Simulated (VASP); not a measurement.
Input of a VASP 6.6.1 run:

File INCAR:

```
SYSTEM = Cr
  PREC = Accurate
  ENCUT = 520
  EDIFF = 1E-6
  ISMEAR = 0
  SIGMA = 0.1
  LREAL = .FALSE.
  LASPH = .TRUE.
  NELM = 100
  ALGO = Fast
  ISIF = 2
  LWAVE = .FALSE.
  LCHARG = .FALSE.
  GGA = PS
  NBANDS = 19
```

The input KPOINTS:

```
Automatic mesh
0
G
  38 38 38
  0 0 0
```

File POSCAR:

```
Cr
1.0
    2.6912098138      0.0000000000      0.0000000000
    0.0000000000      2.6912098138      0.0000000000
    0.0000000000      0.0000000000      2.6912098138
Cr
2
Direct
    0.0000000000      0.0000000000      0.0000000000
    0.5000000000      0.5000000000      0.5000000000
```

Potentials or basis: VASP PAW PBE potentials, release 64 (Cr_pv).

Run with:

```bash
$ cat potpaw_PBE.64/Cr_pv/POTCAR > POTCAR
$ mpirun -np 1 vasp_std > vasp.out
```

Question: Predict the pressure.

Answer: 49.6 GPa.

Question: Predict the band gap on the k mesh.

Answer: Zero (band 12 reaches 14.87 eV, above the bottom of band 13 at 12.90 eV).

Caveat: the PAW data sets were made with another functional, which shifts forces and pressure a little; the run has no spin polarisation. Spin polarisation is off, so any magnetic state and its effect on volume and gap are missing.

Cost: the PBEsol single point behind this (2 atoms in its input) needed 13 min (wall time) on one MPI rank of AMD EPYC 7571. The host was shared, so the time is rough.
